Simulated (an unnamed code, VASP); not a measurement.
## One calculation of W, two programs

INCAR

```
PREC = Accurate
ENCUT = 500
EDIFF = 1E-6
ISMEAR = 0
SIGMA = 0.15
LREAL = False
LASPH = True
NELM = 120
ALGO = Normal
ISIF = 2
LWAVE = False
LCHARG = False
GGA = CA
NBANDS = 21
GGA_COMPAT = False
```

File KPOINTS:

```
Automatic mesh
0
Gamma
  16 16 12
```

The input POSCAR:

```
W
1.0
    0.0000000000     -1.9864787844     -1.9864787844
    0.0000000000      1.9864787844     -1.9864787844
    3.9729575688      0.0000000000      0.0000000000
W
2
Direct
    0.5101687469      0.4898312531      0.4965768575
   -0.0101687469      0.0101687469      0.0034231425
```

Input for the unnamed code:

```yaml
crystal:
  lattice:
    - [0.0, -1.9864787844, -1.9864787844]
    - [0.0, 1.9864787844, -1.9864787844]
    - [3.9729575688, 0.0, 0.0]
  atoms:
    - { symbol: W, position: [0.5101687469, 0.4898312531, 0.4965768575] }
    - { symbol: W, position: [-0.0101687469, 0.0101687469, 0.0034231425] }
basis:
  ecutwfc: 420
kpoints:
  mp_grid: { grid: [16, 16, 12] }
hamiltonian:
  xc: lda
  pseudopotentials: { kind: paw, paw: { folder: soft_1 } }
scf:
  occupations: { method: gaussian, width: 0.15 }
output:
  forces: true
  stress: true
  eigenvalues: true
```

Change from the starting cell: mode 4 frozen in at -0.040 Å and mode 6 at -0.014 Å (largest displacements).

Alike in both runs: task single point; functional LDA; k mesh 16 × 16 × 12; occupations gaussian, width 0.15 eV; no spin polarisation.

|  | VASP | unnamed code |
| --- | --- | --- |
| version | VASP 6.6.1 | unnamed code |
| potentials or method | VASP PAW LDA potentials, release 64 (W_sv), cutoff 500 eV | scalar-relativistic, plane waves, PAW |
| valence electrons in the cell | 28 | 28 |

```csv
,VASP,unnamed code,unnamed code less VASP
gap on the k mesh at the Fermi level (eV),none,none,-
pressure (GPa),2.1,0.4,-1.71
"traceless stress, the component that is largest in VASP (GPa)",-0.59,-0.60,-0.008
rms of the force components (eV/Å),0.310,0.303,-0.0069
```

LDA's correlation is that of Perdew and Zunger in VASP and of Perdew and Wang (1992) in the unnamed code. Atom by atom the forces differ by 0.007 eV/Å (rms over components). A gap of «none» marks a metal or a gap that the smearing closes.

Neither program's run includes spin-orbit coupling.

Run times:

|  | unnamed code | VASP |
| --- | --- | --- |
| wall time | 16 s | not given |
| run on | 2 threads | 1 core |
| processor | Arm Neoverse V1 | Intel Xeon Platinum 8259CL (Skylake/Cascade Lake) |
| launch command | `dft run input.yaml --threads 2 --pin off --max-ram 4096MiB --backend cpu --events-out ev --progress --plain --runs-dir out` | `mpirun -np 1 vasp_std > vasp.out` |

Each run was timed once on a shared host, so it is rough. A run may also have computed things that aren't shown. The unnamed code was a development build.
